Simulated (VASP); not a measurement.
**PtSe: single point with PBE**

Crystal: PtSe.

```xyz
2
Lattice="0.0140 2.7984 2.7984 2.7984 0.0140 2.7984 2.8124 2.8124 0.0000" Properties=species:S:1:pos:R:3 pbc="T T T"
Pt    2.8124    2.8124    2.7984
Se    0.0000    0.0000    0.0000
```

```
Program                : VASP 6.6.1
Task                   : single point
Functional             : PBE
Potentials or basis    : VASP PAW PBE potentials, release 64 (Pt, Se)
Cutoff                 : 500 eV
k mesh                 : 7 × 7 × 7
Occupations            : fermi-dirac, width 0.05 eV
Spin                   : no spin polarisation
Dipole correction      : no
Further INCAR settings : ALGO = Normal; EDIFF = 1e-06; NBANDS = 15
```

* Pressure: -14.6 GPa
* Band gap on the k mesh: zero (bands 8 and 9 overlap by 3.18 eV)

Stress tensor (GPa, compression positive):
```
-14.63  -0.19   0.00
 -0.19 -14.63   0.00
  0.00   0.00 -14.63
```

Levels at points of the mesh, in eV from the Fermi level:
```
           k point  band 4  band 5  band 6  band 7  band 8  band 9  band 10  band 11  band 12  band 13
(0.00, 0.00, 0.00)   -2.20   -2.18   -2.16   -1.09   -1.06   -1.02     0.61    10.36    10.90    10.95
```

It took 42 s on 1 thread of Intel Xeon 8481C (shared host), peak memory 0.2 GiB.

Caveat: the cell stands under tension; spin-orbit coupling is left out, which moves the levels of the heavy elements.
